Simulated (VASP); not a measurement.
# InSe in VASP: single point with HSE06

Aim: the single point of InSe with HSE06.

Program: VASP 6.6.1. These are calculated values, not measurements. Logs are shortened: lines on timing, memory, paths and dates and some standing lists are left out, and cuts for length are marked.

## Step 1: The cell of the first run

The cell holds a slab with vacuum, 4 atoms: a = 3.877 Å, b = 3.877 Å, c = 28.760 Å, α = 90.00°, β = 90.00°, γ = 120.00°.

## Step 2: Single point, HSE06

Contents of POSCAR:

```
InSe
1.0
    3.8774096402      0.0000000000      0.0000000000
   -1.9387048201      3.3579352493      0.0000000000
    0.0000000000      0.0000000000     28.7600000000
Se In
2 2
Direct
    0.6666666667      0.3333333333      0.2672587486
    0.6666666667      0.3333333333      0.4558015949
    0.3333333333      0.6666666667      0.3138796955
    0.3333333333      0.6666666667      0.4093936408
```

Contents of INCAR.step1:

```
  PREC = Accurate
  ENCUT = 520
  EDIFF = 1E-5
  ISMEAR = 0
  SIGMA = 0.04
  LREAL = F
  LASPH = T
  NELM = 100
  ALGO = Normal
  ISIF = 2
  LWAVE = T
  LCHARG = F
  LDIPOL = T
  IDIPOL = 3
  DIPOL = 0.5 0.5 0.362
  GGA = PE
  NBANDS = 27
  LUSENCCL = F
```

Contents of INCAR.step2:

```
  PREC = Accurate
  ENCUT = 520
  EDIFF = 1E-6
  ISMEAR = 0
  SIGMA = 0.04
  LREAL = F
  LASPH = T
  NELM = 100
  ALGO = Normal
  ISIF = 2
  LWAVE = F
  LCHARG = F
  LDIPOL = T
  IDIPOL = 3
  DIPOL = 0.5 0.5 0.362
  GGA = PE
  LHFCALC = T
  HFSCREEN = 0.2079
  PRECFOCK = Normal
  ISTART = 1
  NBANDS = 27
  LUSENCCL = F
```

Contents of KPOINTS:

```
regular mesh
0
Gamma
  6 6 1
```

Potentials or basis: VASP PAW PBE potentials, release 64 (Se, In_d).

Launch:

```
$ cat potpaw_PBE.64/Se/POTCAR potpaw_PBE.64/In_d/POTCAR > POTCAR
$ cp INCAR.step1 INCAR
$ mpirun -np 1 vasp_std > vasp.out
$ cp INCAR.step2 INCAR
$ mpirun -np 1 vasp_std > vasp.out
```

OUTCAR:

```text
PREC = Accurate
   ENCUT = 520
   EDIFF = 1E-6
   ISMEAR = 0
   LREAL = F
   LASPH = T
   NELM = 100
   ISIF = 2
   GGA = PE
   LHFCALC = T
   HFSCREEN = 0.2079
   PRECFOCK = Normal
   ISTART = 1

 ion  position               nearest neighbor table
   1  0.667  0.333  0.267-   3 2.61   3 2.61   3 2.61
   2  0.667  0.333  0.456-   4 2.61   4 2.61   4 2.61
   3  0.333  0.667  0.314-   1 2.61   1 2.61   1 2.61   4 2.75
   4  0.333  0.667  0.409-   2 2.61   2 2.61   2 2.61   3 2.75

  LATTYP: Found a hexagonal cell.
 ALAT       =     3.8774096402
 C/A-ratio  =     7.4173230762

  Lattice vectors:

 A1 = (   3.8774096402,   0.0000000000,   0.0000000000)
 A2 = (  -1.9387048201,   3.3579352493,   0.0000000000)
 A3 = (   0.0000000000,   0.0000000000,  28.7600000000)

Analysis of symmetry for initial positions (statically):
=====================================================================
 Subroutine PRICEL returns:
 Original cell was already a primitive cell.

 Routine SETGRP: Setting up the symmetry group for a
 hexagonal supercell.

 Subroutine GETGRP returns: Found  6 space group operations
 (whereof  6 operations were pure point group operations)
 out of a pool of 24 trial point group operations.

The static configuration has the point symmetry C_3v.

Analysis of symmetry for dynamics (positions and initial velocities):
=====================================================================
 Subroutine PRICEL returns:
 Original cell was already a primitive cell.

 Routine SETGRP: Setting up the symmetry group for a
 hexagonal supercell.

 Subroutine GETGRP returns: Found  6 space group operations
 (whereof  6 operations were pure point group operations)
 out of a pool of 24 trial point group operations.

The dynamic configuration has the point symmetry C_3v.

 Subroutine INISYM returns: Found  6 space group operations
 (whereof  6 operations are pure point group operations),
 and found     1 'primitive' translations

----------------------------------------------------------------------------------------

                                     Primitive cell

  volume of cell :     374.4578

  direct lattice vectors                    reciprocal lattice vectors
     3.877409640  0.000000000  0.000000000     0.257904140  0.148901025 -0.000000000
    -1.938704820  3.357935249  0.000000000     0.000000000  0.297802050  0.000000000
     0.000000000  0.000000000 28.760000000     0.000000000 -0.000000000  0.034770515

  length of vectors
     3.877409640  3.877409640 28.760000000     0.297802050  0.297802050  0.034770515

  position of ions in fractional coordinates (direct lattice)
     0.666666667  0.333333333  0.267258749
     0.666666667  0.333333333  0.455801595
     0.333333333  0.666666667  0.313879695
     0.333333333  0.666666667  0.409393641

  ion indices of the primitive-cell ions
   primitive index   ion index
                 1           1
                 2           2
                 3           3
                 4           4

----------------------------------------------------------------------------------------

 KPOINTS: regular mesh

Automatic generation of k-mesh.
 Grid dimensions read from file:
 generate k-points for:    6    6    1

 Generating k-lattice:

  Cartesian coordinates                     Fractional coordinates (reciprocal lattice)
     0.042984023  0.024816837 -0.000000000     0.166666667 -0.000000000  0.000000000
     0.000000000  0.049633675  0.000000000     0.000000000  0.166666667  0.000000000
     0.000000000 -0.000000000  0.034770515     0.000000000  0.000000000  1.000000000

  Length of vectors
     0.049633675  0.049633675  0.034770515

  Shift w.r.t. Gamma in fractional coordinates (k-lattice)
     0.000000000  0.000000000  0.000000000

 Subroutine IBZKPT returns following result:
 ===========================================

 Found      7 irreducible k-points:

 Following reciprocal coordinates:
            Coordinates               Weight
  0.000000  0.000000  0.000000      1.000000
  0.166667  0.000000  0.000000      6.000000
  0.333333  0.000000  0.000000      6.000000
  0.500000  0.000000  0.000000      3.000000
  0.166667  0.166667  0.000000      6.000000
  0.333333  0.166667  0.000000     12.000000
  0.333333  0.333333  0.000000      2.000000
   k-points           NKPTS =      7   k-points in BZ     NKDIM =     36   number of bands    NBANDS=     27
   number of dos      NEDOS =    301   number of ions     NIONS =      4
   total plane-waves  NPLWV = 194400
   dimension x,y,z NGX =    30 NGY =   30 NGZ =  216
   dimension x,y,z NGXF=    60 NGYF=   60 NGZF=  432
   ions per type =               2   2
   NGX,Y,Z   is equivalent  to a cutoff of  12.86, 12.86, 12.49 a.u.
   NGXF,Y,Z  is equivalent  to a cutoff of  25.73, 25.73, 24.97 a.u.
 SYSTEM =  unknown system
   PREC   = accura    normal or accurate (medium, high low for compatibility)
   ISTART =      1    job   : 0-new  1-cont  2-samecut
   ICHARG =      0    charge: 1-file 2-atom 10-const
   ISPIN  =      1    spin polarized calculation?
   LNONCOLLINEAR =      F non collinear calculations
   LSORBIT =      F    spin-orbit coupling
   LASPH  =      T    aspherical Exc in radial PAW
   ENCUT  =  520.0 eV  38.22 Ry    6.18 a.u.   7.21  7.21 53.47*2*pi/ulx,y,z
   NELM   =    100;   NELMIN=  2; NELMDL=  0     # of ELM steps
   EDIFF  = 0.1E-05   stopping-criterion for ELM
   LREAL  =      F    real-space projection
   EDIFFG = 0.1E-04   stopping-criterion for IOM
   NSW    =      0    number of steps for IOM
   IBRION =     -1    ionic relax: 0-MD 1-quasi-New 2-CG
   NFREE  =      0    steps in history (QN), initial steepest desc. (CG)
   ISIF   =      2    stress and relaxation
   ISYM   =      3    0-nonsym 1-usesym 2-fastsym
   POTIM  = 0.5000    time-step for ionic-motion
   TEBEG  =    0.0;   TEEND  =   0.0 temperature during run
   PSTRESS=    0.0 pullay stress
   NELECT =      38.0000    total number of electrons
   NUPDOWN=      -1.0000    fix difference up-down
   EMIN   =  10.00;   EMAX   =-10.00  energy-range for DOS
   EFERMI =   0.00;   METHOD = LEGACY
   ISMEAR =     0;   SIGMA  =   0.04  broadening in eV -4-tet -1-fermi 0-gaus
   EFERMI_NEDOS =   21; number of points for ismear=-14 and -15
   IALGO  =     38    algorithm
   IMIX   =      1    mixing-type and parameters
     AMIX     =   0.40;   BMIX     =  1.00
     AMIX_MAG =   1.60;   BMIX_MAG =  1.00
  volume/ion in A,a.u.               =      93.61       631.74
  Fermi-wavevector in a.u.,A,eV,Ry     =   0.763604  1.443003  7.933443  0.583092
  Thomas-Fermi vector in A             =   1.863323
   LORBIT       =      0    0 simple, 1 ext, 2 COOP (PROOUT), +10 PAW based schemes
   GGA     = PE    functional components
   LHFCALC =     T    Hartree Fock is set to
   PRECFOCK=normal    Normal, Fast or Accurate (Low or Medium for compatibility)
   ENCUT4O =  -1.0   cutoff for four orbital integrals eV
   NKREDX  =     1    reduce k-point grid by
   NKREDY  =     1    reduce k-point grid by
   NKREDZ  =     1    reduce k-point grid by
   AEXX    =    0.2500 exact exchange contribution
   HFSCREEN=    0.2079 screening length (either q_TF or 0.3 A-1)
   HFSCREENC=   0.2079 screening length for correlation (either q_TF or 0.3 A-1)
   ENCUTFOCK=  -1.0 apply spherical cutoff to Coloumb kernel
   IVDW    =     0    specifies the selected vdW correction
   LEPSILON=     F    determine dielectric tensor
   LRPA    =     F    only Hartree local field effects (RPA)
 non-spin polarized calculation
 Gauss-broadening in eV      SIGMA  =   0.04
  energy-cutoff  :      520.00
  volume of cell :      374.46
 maximum number of plane-waves:     10098
 NGX is ok and might be reduce to    30
  NGX = 24; NGY = 24; NGZ =168

 number of electron      38.0000011 magnetization

 dipolmoment           0.000000      0.000000     -0.001043 electrons x Angstroem

 Free energy of the ion-electron system (eV)
  ---------------------------------------------------
  ext. energy  EPLUGINS =         0.00000000
  ---------------------------------------------------
  free energy    TOTEN  =       -17.09859002 eV

  energy without entropy =      -17.09859002  energy(sigma->0) =      -17.09859002

 E-fermi :  -3.5458     XC(G=0):  -2.5337

 val. band max:       -3.7994807100   @ k =   0.1667   0.0000   0.0000
 cond. band min:      -0.7412708937   @ k =   0.0000   0.0000   0.0000
 fundamental gap:      3.0582098162
 Fermi energy:        -3.5457895874

 k-point     1 :       0.0000    0.0000    0.0000
  band No.  band energies     occupation
      1     -19.3487      2.00000
      2     -19.1507      2.00000
      3     -19.1507      2.00000
      4     -19.0586      2.00000
      5     -19.0586      2.00000
      6     -19.0387      2.00000
[... 19 lines left out ...]
     26       3.1237      0.00000
     27       3.4482      0.00000

 k-point     2 :       0.1667    0.0000    0.0000
  band No.  band energies     occupation
      1     -19.3500      2.00000
      2     -19.2455      2.00000
      3     -19.1583      2.00000
      4     -19.1447      2.00000
      5     -19.0488      2.00000
      6     -19.0350      2.00000
[... 19 lines left out ...]
     26       3.2205      0.00000
     27       3.4774      0.00000

 k-point     3 :       0.3333    0.0000    0.0000
  band No.  band energies     occupation
      1     -19.4423      2.00000
      2     -19.3107      2.00000
      3     -19.2900      2.00000
      4     -19.1431      2.00000
      5     -19.0677      2.00000
      6     -18.9873      2.00000
[... 19 lines left out ...]
     26       3.9203      0.00000
     27       4.5217      0.00000

 k-point     4 :       0.5000    0.0000    0.0000
  band No.  band energies     occupation
      1     -19.5016      2.00000
      2     -19.3717      2.00000
      3     -19.2847      2.00000
      4     -19.1453      2.00000
      5     -19.0768      2.00000
      6     -18.9629      2.00000
[... 19 lines left out ...]
     26       5.2251      0.00000
     27       5.2814      0.00000

 k-point     5 :       0.1667    0.1667    0.0000
  band No.  band energies     occupation
      1     -19.4049      2.00000
      2     -19.2914      2.00000
      3     -19.2716      2.00000
      4     -19.1491      2.00000
      5     -19.0553      2.00000
      6     -19.0073      2.00000
[... 19 lines left out ...]
     26       3.8247      0.00000
     27       4.2134      0.00000

 k-point     6 :       0.3333    0.1667    0.0000
  band No.  band energies     occupation
      1     -19.4847      2.00000
      2     -19.3601      2.00000
      3     -19.2849      2.00000
      4     -19.1612      2.00000
      5     -19.0590      2.00000
      6     -18.9818      2.00000
[... 19 lines left out ...]
     26       4.7733      0.00000
     27       4.9154      0.00000

 k-point     7 :       0.3333    0.3333    0.0000
  band No.  band energies     occupation
      1     -19.4953      2.00000
      2     -19.3767      2.00000
      3     -19.2811      2.00000
      4     -19.1788      2.00000
      5     -19.0367      2.00000
      6     -18.9971      2.00000
[... 19 lines left out ...]
     26       5.5600      0.00000
     27       5.5902      0.00000

------------------------ aborting loop because EDIFF is reached ----------------------------------------

 vacuum level on the upper side and lower side of the slab       (xc-potential included)        -0.006         0.009

  FORCE on cell =-STRESS in cart. coord.  units (eV):
  Direction    XX          YY          ZZ          XY          YZ          ZX
  --------------------------------------------------------------------------------------
  -------------------------------------------------------------------------------------
  Total        2.8419203      2.8419203      0.7578663     -0.0000000      0.0000000      0.0000000
  in kB       12.1596085     12.1596085      3.2426516     -0.0000000      0.0000000      0.0000000
  external PRESSURE =       9.1872895 kB  Pullay stress =       0.0000000 kB

 VOLUME and BASIS-vectors are now :
 -----------------------------------------------------------------------------
  energy-cutoff  :      520.00
  volume of cell :      374.46
      direct lattice vectors                 reciprocal lattice vectors
     3.877409640  0.000000000  0.000000000     0.257904140  0.148901025 -0.000000000
    -1.938704820  3.357935249  0.000000000     0.000000000  0.297802050  0.000000000
     0.000000000  0.000000000 28.760000000     0.000000000 -0.000000000  0.034770515

 POSITION                                       TOTAL-FORCE (eV/Angst)
 -----------------------------------------------------------------------------------
      1.93870      1.11931      7.68636         0.000000     -0.000000     -0.016114
      1.93870      1.11931     13.10885        -0.000000      0.000000      0.065763
     -0.00000      2.23862      9.02718         0.000000      0.000000     -0.236305
     -0.00000      2.23862     11.77416         0.000000     -0.000000      0.186655
 -----------------------------------------------------------------------------------
    total drift:                               -0.000000      0.000001      0.001815

  FREE ENERGIE OF THE ION-ELECTRON SYSTEM (eV)
  ---------------------------------------------------
  free  energy   TOTEN  =       -17.0985900161 eV

  energy  without entropy=      -17.0985900161  energy(sigma->0) =      -17.09859002

 vacuum level on the upper side and lower side of the slab         2.871         2.885
```

It took 20 min on 1 × NVIDIA H100 80GB with 1 thread of Intel Xeon Platinum 8481C at 2.70GHz (Sapphire Rapids), shared host; peak memory 1.4 GiB.

What came out:

- Free energy: -17.0986 eV
- Largest force: 0.236 eV/Å
- Band gap on the k mesh: 3.06 eV (least direct gap 3.06 eV)

Forces in eV/Å, atoms in the order of the input:
```
Se   0.000  0.000 -0.016
Se   0.000  0.000  0.066
In   0.000  0.000 -0.236
In   0.000  0.000  0.187
```

Caveat: the PAW data sets were made with another functional, which shifts forces and pressure a little; spin-orbit coupling is left out, which moves the levels of the heavy elements.
